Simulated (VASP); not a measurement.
Wanted: the native input for a VASP 6.6.1 run.

```
Task                   : single point
Functional             : LDA
Potentials or basis    : VASP PAW LDA potentials, release 64 (Si, O)
Cutoff                 : 520 eV
k mesh                 : 2 × 2 × 2
Occupations            : fermi-dirac, width 0.05 eV
Spin                   : collinear spin, zero start
Starting moments       : [0.0, 0.0, 0.0, 0.0, 0.0, 0.0, 0.0, 0.0, 0.0, 0.0, 0.0, 0.0, 0.0, 0.0, 0.0, 0.0, 0.0] μB
Dipole correction      : no
Further INCAR settings : LREAL = Auto; ALGO = Normal; EDIFF = 1e-06; NBANDS = 53
```

The structure of Si16O (a cell with a defect) lies in POSCAR:

```
Si16O
1.0
    0.0000000000      5.4300000000      5.4300000000
    5.4300000000      0.0000000000      5.4300000000
    5.4300000000      5.4300000000      0.0000000000
Si O
16 1
Direct
   -0.0086464088      0.0117955801      0.0191620626
    0.1211049724      0.1556721915      0.1233149171
    0.0296224678     -0.0140976059      0.4961602210
    0.1284530387      0.1289318600      0.6340331492
   -0.0528637201      0.5184438306      0.0372836096
    0.1265745856      0.6219889503      0.1265930018
   -0.0080202578      0.4950000000      0.4971915285
    0.0739594843      0.6183241252      0.6677532228
    0.4845395948     -0.0264917127      0.0429558011
    0.6242725599      0.1318600368      0.1293738490
    0.4937569061      0.0185819521      0.4958195212
    0.6449447514      0.1184069982      0.5950920810
    0.4801289134      0.5195395948      0.0385819521
    0.5893738490      0.6076058932      0.2152854512
    0.4609208103      0.4829834254      0.5818047882
    0.6023664825      0.6287937385      0.6601012891
    0.5282136280      0.9453775322      0.8226335175
```

The input as run:

INCAR

```
  PREC = Accurate
  ENCUT = 520
  EDIFF = 1E-6
  ISMEAR = -1
  SIGMA = 0.05
  LREAL = Auto
  LASPH = True
  NELM = 150
  ALGO = Normal
  ISIF = 2
  LWAVE = False
  LCHARG = False
  ISPIN = 2
  MAGMOM = 0 0 0 0 0 0 0 0 0 0 0 0 0 0 0 0 0
  LORBIT = 11
  NBANDS = 53
```

KPOINTS

```
Automatic mesh
0
Gamma
  2 2 2
```

Potentials or basis: VASP PAW LDA potentials, release 64 (Si, O).

Launch:

```bash
$ cat potpaw_LDA.64/Si/POTCAR potpaw_LDA.64/O/POTCAR > POTCAR
$ mpirun -np 1 vasp_std > vasp.out
```

Results of the run:

```yaml
Pressure: 0.4 GPa
Largest_force: 2.062 eV/Å
Band_gap_on_the_k_mesh: 0.22 eV
Net_moment: 0.00 μB per cell
Valence_electrons_inside_the_program's_atomic_spheres: Si 1.68, 1.73, 1.69, 1.71, 1.72, 1.70, 1.74, 1.67 (each value once); O 5.12
```

Caveat: the k points lie up to 0.50 Å⁻¹ apart.

Run time: 12 min on 1 thread of Intel Xeon 8259CL, with other jobs on the host, peak memory 0.49 GiB.
